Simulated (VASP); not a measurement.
# SiC16 in VASP: notebook

Runs on SiC16. Level: PBE+D3(BJ). Tasks: single point.

All numbers are computed with VASP 6.6.1; they aren't measurements. Logs are shortened: lines on timing, memory, paths and dates and some standing lists are left out, and cuts for length are marked.

**1. The cell of the first run**

The cell holds a slab with vacuum, 17 atoms: a = 4.930 Å, b = 4.422 Å, c = 22.694 Å, α = 90.00°, β = 90.00°, γ = 90.00°.

**2. Single point, PBE+D3(BJ), collinear spin**

The input, INCAR:

```
SYSTEM = SiC16
PREC     = Accurate       ! precision mode
ENCUT    = 520            ! plane-wave cutoff, eV
EDIFF    = 1E-6           ! SCF threshold, eV
ISMEAR   = 0              ! smearing method
SIGMA    = 0.05           ! smearing width, eV
LREAL    = Auto         
LASPH    = .True.         ! aspherical terms in the spheres
NELM     = 150            ! most SCF steps
ALGO     = Normal         ! electronic algorithm
ISIF     = 2              ! what is computed and relaxed
LWAVE    = .False.        ! write WAVECAR
LCHARG   = .False.        ! write CHGCAR
ISPIN    = 2              ! spin polarisation
MAGMOM   = 0 0 0 0 0 0 0 0 0 0 0 0 0 0 0 0 2 ! initial moments
LORBIT   = 11             ! projections on sites
LDIPOL   = .True.       
IDIPOL   = 3            
DIPOL    = 0.5 0.5 0.308
GGA      = PE             ! functional
IVDW     = 12             ! dispersion correction
NBANDS   = 52             ! bands
KPAR     = 4
```

The input, KPOINTS:

```
regular mesh
0
Gamma
  6 6 1
  0 0 0
```

The input, POSCAR:

```
SiC16
1.0
    4.9298676323      0.0000000000      0.0000000000
    0.0000000000      4.4224271195      0.0000000000
    0.0000000000      0.0000000000     22.6937497910
C Si
16 1
Direct
    0.2500000000      0.4155274488      0.1762599851
    0.7500000000      0.4155274488      0.1762599851
    0.0000000000      0.5195584910      0.2001803947
    0.5000000000      0.5195584910      0.2001803947
    0.0000000000      0.7272227621      0.2480852155
    0.5000000000      0.7272227621      0.2480852155
    0.2500000000      0.8312538043      0.2720056251
    0.7500000000      0.8312538043      0.2720056251
    0.2500000000      0.0442051686      0.3198734326
    0.7500000000      0.0442051686      0.3198734326
    0.0000000000      0.1500808487      0.3425973485
    0.5000000000      0.1500808487      0.3425973485
    0.0000000000      0.3779776253      0.3900566375
    0.5000000000      0.3779776253      0.3900566375
    0.2500000000      0.4764186278      0.4095290499
    0.7500000000      0.4764186278      0.4095290499
    0.3333333333      0.4764186278      0.5196915406
```

Potentials or basis: VASP PAW PBE potentials, release 64 (C, Si).

Run with:

```
cat potpaw_PBE.64/C/POTCAR potpaw_PBE.64/Si/POTCAR > POTCAR
mpirun -np 4 vasp_std > vasp.out
```

OUTCAR:

```text
SYSTEM = SiC16
   PREC = Accurate
   ENCUT = 520
   EDIFF = 1E-6
   ISMEAR = 0
   LREAL = Auto
   LASPH = .True.
   NELM = 150
   ISIF = 2
   ISPIN = 2
   LORBIT = 11
   GGA = PE
   IVDW = 12
 IVDW          = 12

 ion  position               nearest neighbor table
   1  0.250  0.416  0.176-   3 1.42   4 1.42
   2  0.750  0.416  0.176-   3 1.42   4 1.42
   3  0.000  0.520  0.200-   5 1.42   2 1.42   1 1.42
   4  0.500  0.520  0.200-   6 1.42   2 1.42   1 1.42
   5  0.000  0.727  0.248-   3 1.42   7 1.42   8 1.42
   6  0.500  0.727  0.248-   4 1.42   7 1.42   8 1.42
   7  0.250  0.831  0.272-   5 1.42   6 1.42   9 1.44
   8  0.750  0.831  0.272-   5 1.42   6 1.42  10 1.44
   9  0.250  0.044  0.320-  11 1.42  12 1.42   7 1.44
  10  0.750  0.044  0.320-  11 1.42  12 1.42   8 1.44
  11  0.000  0.150  0.343-   9 1.42  10 1.42  13 1.48
  12  0.500  0.150  0.343-   9 1.42  10 1.42  14 1.48
  13  0.000  0.378  0.390-  15 1.38  16 1.38  11 1.48
  14  0.500  0.378  0.390-  15 1.38  16 1.38  12 1.48
  15  0.250  0.476  0.410-  13 1.38  14 1.38  17 2.53
  16  0.750  0.476  0.410-  13 1.38  14 1.38
  17  0.333  0.476  0.520-  15 2.53

  LATTYP: Found a simple orthorhombic cell.
 ALAT       =     4.4224271195
 B/A-ratio  =     1.1147425382
 C/A-ratio  =     5.1315147040

  Lattice vectors:

 A1 = (   0.0000000000,  -4.4224271195,   0.0000000000)
 A2 = (   4.9298676323,   0.0000000000,   0.0000000000)
 A3 = (   0.0000000000,   0.0000000000,  22.6937497910)

Analysis of symmetry for initial positions (statically):
=====================================================================
 Subroutine PRICEL returns:
 Original cell was already a primitive cell.

 Routine SETGRP: Setting up the symmetry group for a
 simple orthorhombic supercell.

 Subroutine GETGRP returns: Found  1 space group operations
 (whereof  1 operations were pure point group operations)
 out of a pool of  8 trial point group operations.

The static configuration has the point symmetry C_1 .

Analysis of symmetry for dynamics (positions and initial velocities):
=====================================================================
 Subroutine PRICEL returns:
 Original cell was already a primitive cell.

 Routine SETGRP: Setting up the symmetry group for a
 simple orthorhombic supercell.

 Subroutine GETGRP returns: Found  1 space group operations
 (whereof  1 operations were pure point group operations)
 out of a pool of  8 trial point group operations.

The dynamic configuration has the point symmetry C_1 .

Analysis of structural, dynamic, and magnetic symmetry:
=====================================================================
 Subroutine PRICEL returns:
 Original cell was already a primitive cell.

 Routine SETGRP: Setting up the symmetry group for a
 simple orthorhombic supercell.

 Subroutine GETGRP returns: Found  1 space group operations
 (whereof  1 operations were pure point group operations)
 out of a pool of  8 trial point group operations.

The overall configuration has the point symmetry C_1 .

 Subroutine INISYM returns: Found  1 space group operations
 (whereof  1 operations are pure point group operations),
 and found     1 'primitive' translations

----------------------------------------------------------------------------------------

                                     Primitive cell

  volume of cell :     494.7687

  direct lattice vectors                    reciprocal lattice vectors
     4.929867632  0.000000000  0.000000000     0.202845203  0.000000000  0.000000000
     0.000000000  4.422427120  0.000000000     0.000000000  0.226120176  0.000000000
     0.000000000  0.000000000 22.693749791     0.000000000  0.000000000  0.044064996

  length of vectors
     4.929867632  4.422427120 22.693749791     0.202845203  0.226120176  0.044064996

  position of ions in fractional coordinates (direct lattice)
     0.250000000  0.415527449  0.176259985
     0.750000000  0.415527449  0.176259985
     0.000000000  0.519558491  0.200180395
     0.500000000  0.519558491  0.200180395
     0.000000000  0.727222762  0.248085215
     0.500000000  0.727222762  0.248085215
[... 9 lines left out ...]
     0.750000000  0.476418628  0.409529050
     0.333333333  0.476418628  0.519691541

  ion indices of the primitive-cell ions
   primitive index   ion index
                 1           1
                 2           2
                 3           3
                 4           4
                 5           5
[... 59 lines left out ...]
  0.333333  0.500000  0.000000      2.000000
  0.500000  0.500000  0.000000      1.000000
   k-points           NKPTS =     20   k-points in BZ     NKDIM =     20   number of bands    NBANDS=     52
   number of dos      NEDOS =    301   number of ions     NIONS =     17
   total plane-waves  NPLWV = 259200
   dimension x,y,z NGX =    40 NGY =   36 NGZ =  180
   dimension x,y,z NGXF=    80 NGYF=   72 NGZF=  360
   ions per type =              16   1
   NGX,Y,Z   is equivalent  to a cutoff of  13.49, 13.53, 13.19 a.u.
   NGXF,Y,Z  is equivalent  to a cutoff of  26.98, 27.07, 26.37 a.u.
 SYSTEM =  SiC16
   PREC   = accura    normal or accurate (medium, high low for compatibility)
   ISTART =      0    job   : 0-new  1-cont  2-samecut
   ICHARG =      2    charge: 1-file 2-atom 10-const
   ISPIN  =      2    spin polarized calculation?
   LNONCOLLINEAR =      F non collinear calculations
   LSORBIT =      F    spin-orbit coupling
   LASPH  =      T    aspherical Exc in radial PAW
   ENCUT  =  520.0 eV  38.22 Ry    6.18 a.u.   9.17  8.22 42.20*2*pi/ulx,y,z
   NELM   =    150;   NELMIN=  2; NELMDL= -5     # of ELM steps
   EDIFF  = 0.1E-05   stopping-criterion for ELM
   LREAL  =      T    real-space projection
   EDIFFG = 0.1E-04   stopping-criterion for IOM
   NSW    =      0    number of steps for IOM
   IBRION =     -1    ionic relax: 0-MD 1-quasi-New 2-CG
   NFREE  =      0    steps in history (QN), initial steepest desc. (CG)
   ISIF   =      2    stress and relaxation
   ISYM   =      2    0-nonsym 1-usesym 2-fastsym
   POTIM  = 0.5000    time-step for ionic-motion
   TEBEG  =    0.0;   TEEND  =   0.0 temperature during run
   PSTRESS=    0.0 pullay stress
   NELECT =      68.0000    total number of electrons
   NUPDOWN=      -1.0000    fix difference up-down
   EMIN   =  10.00;   EMAX   =-10.00  energy-range for DOS
   EFERMI =   0.00;   METHOD = LEGACY
   ISMEAR =     0;   SIGMA  =   0.05  broadening in eV -4-tet -1-fermi 0-gaus
   EFERMI_NEDOS =   21; number of points for ismear=-14 and -15
   IALGO  =     38    algorithm
   IMIX   =      4    mixing-type and parameters
     AMIX     =   0.40;   BMIX     =  1.00
     AMIX_MAG =   1.60;   BMIX_MAG =  1.00
  volume/ion in A,a.u.               =      29.10       196.40
  Fermi-wavevector in a.u.,A,eV,Ry     =   0.844845  1.596526  9.711337  0.713763
  Thomas-Fermi vector in A             =   1.959938
   LORBIT       =     11    0 simple, 1 ext, 2 COOP (PROOUT), +10 PAW based schemes
   GGA     = PE    functional components
   LHFCALC =     F    Hartree Fock is set to
   AEXX    =    0.0000 exact exchange contribution
   IVDW    =    12    specifies the selected vdW correction
   LEPSILON=     F    determine dielectric tensor
   LRPA    =     F    only Hartree local field effects (RPA)
 spin polarized calculation
 Gauss-broadening in eV      SIGMA  =   0.05
  energy-cutoff  :      520.00
  volume of cell :      494.77
 maximum number of plane-waves:     13376
 NGX is ok and might be reduce to    40

 dipolmoment           0.000000      0.000000      0.133809 electrons x Angstroem

 number of electron      68.0000008 magnetization       0.4635599

 number of electron      68.0000008 magnetization      -2.2757566

 dipolmoment           0.000000      0.000000     -0.064333 electrons x Angstroem

 Free energy of the ion-electron system (eV)
  ---------------------------------------------------
  ext. energy  EPLUGINS =         0.00000000
  ---------------------------------------------------
  free energy    TOTEN  =      -138.86099331 eV

  energy without entropy =     -138.85629264  energy(sigma->0) =     -138.85864297

 E-fermi :  -1.5579     XC(G=0):  -4.2844

 val. band max:       -1.5685380383   @ k =   0.1667   0.5000   0.0000
 cond. band min:      -1.5214742900   @ k =   0.1667   0.3333   0.0000
 fundamental gap:      0.0470637483
 Fermi energy:        -1.5579495072

 spin component 1

 k-point     1 :       0.0000    0.0000    0.0000
  band No.  band energies     occupation
      1     -20.7231      1.00000
      2     -19.6096      1.00000
      3     -17.9871      1.00000
      4     -16.4937      1.00000
      5     -16.4360      1.00000
      6     -16.1668      1.00000
[... 969 lines left out ...]
     45       4.8658      0.00000
     46       4.9070      0.00000
 Fermi energy:        -1.5579495072

 spin component 2

 k-point     1 :       0.0000    0.0000    0.0000
  band No.  band energies     occupation
      1     -20.8232      1.00000
      2     -19.8046      1.00000
      3     -18.2386      1.00000
      4     -16.5951      1.00000
      5     -16.5019      1.00000
      6     -16.4227      1.00000
[... 969 lines left out ...]
     45       4.6141      0.00000
     46       4.9371      0.00000
 [bands above 46 left out]

------------------------ aborting loop because EDIFF is reached ----------------------------------------

 vacuum level on the upper side and lower side of the slab       (xc-potential included)        -0.308         0.232

 Edisp (eV)   -2.11799

 E8    (eV) :    -0.6406

  FORCE on cell =-STRESS in cart. coord.  units (eV):
  Direction    XX          YY          ZZ          XY          YZ          ZX
  --------------------------------------------------------------------------------------
  -------------------------------------------------------------------------------------
  Total      -0.48570    -1.97075    -6.65974     0.00162     0.57400    -0.02935
  in kB      -1.57281    -6.38175   -21.56582     0.00525     1.85876    -0.09504
  external pressure =       -9.84 kB  Pullay stress =        0.00 kB

 VOLUME and BASIS-vectors are now :
 -----------------------------------------------------------------------------
  energy-cutoff  :      520.00
  volume of cell :      494.77
      direct lattice vectors                 reciprocal lattice vectors
     4.929867632  0.000000000  0.000000000     0.202845203  0.000000000  0.000000000
     0.000000000  4.422427120  0.000000000     0.000000000  0.226120176  0.000000000
     0.000000000  0.000000000 22.693749791     0.000000000  0.000000000  0.044064996

 POSITION                                       TOTAL-FORCE (eV/Angst)
 -----------------------------------------------------------------------------------
      1.23247      1.83764      4.00000        -0.001858      1.640665      1.959709
      3.69740      1.83764      4.00000         0.001331      1.627165      1.952570
      0.00000      2.29771      4.54284        -0.007205     -2.149366     -2.567165
      2.46493      2.29771      4.54284         0.007926     -2.150258     -2.567297
      0.00000      3.21609      5.62998        -0.002562      0.673867      0.860732
      2.46493      3.21609      5.62998         0.000364      0.670884      0.870653
[... 9 lines left out ...]
      3.69740      2.10693      9.29375        -0.377525      0.407324      1.785758
      1.64329      2.10693     11.79375        -0.013971      0.519854     -2.815900
 -----------------------------------------------------------------------------------
    total drift:                               -0.000357     -0.018627     -0.034859

  FREE ENERGIE OF THE ION-ELECTRON SYSTEM (eV)
  ---------------------------------------------------
  free  energy   TOTEN  =      -140.9789816450 eV

  energy  without entropy=     -140.9742809734  energy(sigma->0) =     -140.97663131

 vacuum level on the upper side and lower side of the slab         2.620         3.186

 total charge

# of ion       s       p       d       tot
------------------------------------------
    1        0.864   1.573   0.000   2.438
    2        0.864   1.574   0.000   2.438
    3        0.861   1.767   0.000   2.628
    4        0.861   1.767   0.000   2.628
    5        0.864   1.780   0.000   2.644
    6        0.864   1.780   0.000   2.644
[... 9 lines left out ...]
   16        0.890   1.625   0.000   2.515
   17        0.948   0.503   0.000   1.451
--------------------------------------------------
tot         14.826  28.227   0.000  43.053

 magnetization (x)

# of ion       s       p       d       tot
------------------------------------------
    1       -0.102  -0.536   0.000  -0.638
    2       -0.101  -0.535   0.000  -0.636
    3       -0.003   0.019   0.000   0.016
    4       -0.003   0.019   0.000   0.016
    5       -0.011  -0.072   0.000  -0.084
    6       -0.011  -0.072   0.000  -0.084
[... 9 lines left out ...]
   16       -0.044  -0.268   0.000  -0.312
   17        0.004   0.233   0.000   0.237
--------------------------------------------------
tot         -0.293  -1.256   0.000  -1.549
```

Run time: 16 min. Hardware: 4 MPI ranks of Intel Xeon Platinum 8259CL at 2.50GHz (Skylake/Cascade Lake), shared host; peak memory 1.2 GiB.

What came out:

* Free energy: -140.9790 eV
* Largest force: 4.337 eV/Å
* Net moment: -2.28 μB per cell
* Site moments: C -0.64, +0.02, -0.08, +0.01, -0.02, -0.01, -0.05, -0.31 (each value once); Si +0.24 μB
* Valence electrons inside the program's atomic spheres: C 2.44, 2.63, 2.64, 2.65, 2.62, 2.66, 2.67, 2.52 (each value once); Si 1.45
* Dispersion energy per atom: -0.125 eV

Forces on the atoms (eV/Å):
```
C   -0.002  1.641  1.960
C    0.001  1.627  1.953
C   -0.007 -2.149 -2.567
C    0.008 -2.150 -2.567
C   -0.003  0.674  0.861
C    0.000  0.671  0.871
C   -0.009 -0.169 -0.200
C    0.012 -0.151 -0.187
C    0.017 -0.179 -0.187
C   -0.018 -0.212 -0.257
C   -0.131  0.564  0.135
C    0.137  0.511  0.104
C   -0.206 -0.910 -1.296
C    0.173 -1.239 -1.873
C    0.417  0.545  4.282
C   -0.378  0.407  1.786
Si  -0.014  0.520 -2.816
```

**3. Single point, PBE+D3(BJ), collinear spin**

The input, INCAR:

```
PREC = Accurate ; ENCUT = 520
EDIFF = 1E-6 ; ISMEAR = 0
SIGMA = 0.05 ; LREAL = Auto
LASPH = True ; NELM = 150
ALGO = Normal ; ISIF = 2
LWAVE = False ; LCHARG = True
ISPIN = 2 ; MAGMOM = 0 0 0 0 0 0 0 0 0 0 0 0 0 0 0 0 2
LORBIT = 11 ; LDIPOL = True
IDIPOL = 3 ; DIPOL = 0.5 0.5 0.308
GGA = PE ; IVDW = 12
LVHAR = True ; LVACPOTAV = True
NBANDS = 52 ; KPAR = 4
```

The input, KPOINTS:

```
Automatic mesh
0
Gamma
  6 6 1
```

Changes to POSCAR since step 2:

```diff
@@ -24,2 +24,2 @@
     0.7500000000      0.4764186278      0.4095290499
-    0.3333333333      0.4764186278      0.5196915406
+    0.4166666667      0.4764186278      0.5196915406
```

Potentials or basis: VASP PAW PBE potentials, release 64 (C, Si).

Run with:

```
cat potpaw_PBE.64/C/POTCAR potpaw_PBE.64/Si/POTCAR > POTCAR
mpirun -np 4 vasp_std > vasp.out
```

Run time: 29 min. Hardware: 4 MPI ranks of Oxide Virtual Turin-like, shared host; peak memory 1.2 GiB.

The run converged. Its results:

```
Free energy                                           : -140.9992 eV
Largest force                                         : 4.057 eV/Å
Band gap on the k mesh                                : zero (filled and empty bands overlap)
Net moment                                            : -2.00 μB per cell
Site moments                                          : C -0.64, +0.02, -0.09, -0.02, -0.01, +0.01, -0.00, +0.00, -0.08 (each value once); Si +0.18 μB
Valence electrons inside the program's atomic spheres : C 2.44, 2.63, 2.64, 2.65, 2.62, 2.67, 2.52, 2.51 (each value once); Si 1.44
Dispersion energy per atom                            : -0.125 eV
```

Forces on the atoms (eV/Å):
```
C   -0.002  1.639  1.957
C   -0.001  1.630  1.949
C   -0.003 -2.149 -2.560
C    0.006 -2.150 -2.561
C    0.002  0.667  0.847
C   -0.004  0.668  0.867
C   -0.019 -0.183 -0.199
C    0.022 -0.165 -0.178
C    0.033 -0.241 -0.257
C   -0.036 -0.235 -0.248
C   -0.004  0.648  0.105
C    0.004  0.549  0.054
C   -0.190 -0.951 -1.283
C    0.163 -1.606 -2.358
C    0.757  0.545  3.948
C   -0.795  0.722  2.960
Si   0.067  0.614 -3.042
```

Levels at points of the mesh, in eV from the Fermi level:
Spin up:
| k point | band 29 | band 30 | band 31 | band 32 | band 33 | band 34 | band 35 | band 36 | band 37 | band 38 |
| --- | --- | --- | --- | --- | --- | --- | --- | --- | --- | --- |
| (0.00, 0.00, 0.00) | -2.22 | -1.81 | -1.24 | -0.44 | 0.28 | 0.35 | 0.36 | 0.85 | 1.08 | 1.34 |
| (0.50, 0.00, 0.00) | -3.66 | -2.05 | -1.99 | -1.09 | -0.68 | 0.43 | 0.44 | 0.79 | 1.01 | 1.99 |
| (0.00, 0.50, 0.00) | -2.42 | -2.05 | -1.16 | -0.81 | -0.21 | 0.17 | 0.37 | 0.49 | 0.99 | 1.49 |
| (0.50, 0.50, 0.00) | -2.73 | -1.29 | -1.17 | -0.93 | -0.57 | -0.25 | 0.50 | 0.50 | 0.99 | 1.95 |
Spin down:
| k point | band 33 | band 34 | band 35 | band 36 | band 37 | band 38 |
| --- | --- | --- | --- | --- | --- | --- |
| (0.00, 0.00, 0.00) | -1.28 | -0.45 | -0.44 | 0.26 | 1.39 | 1.78 |
| (0.50, 0.00, 0.00) | -2.26 | -1.05 | -0.70 | 0.86 | 1.78 | 2.12 |
| (0.00, 0.50, 0.00) | -1.21 | -0.56 | -0.47 | 0.13 | 0.42 | 1.76 |
| (0.50, 0.50, 0.00) | -1.37 | -0.89 | -0.59 | 0.48 | 1.12 | 1.79 |

The gap in the log of VASP goes by the Fermi energy; the results here count the filled bands.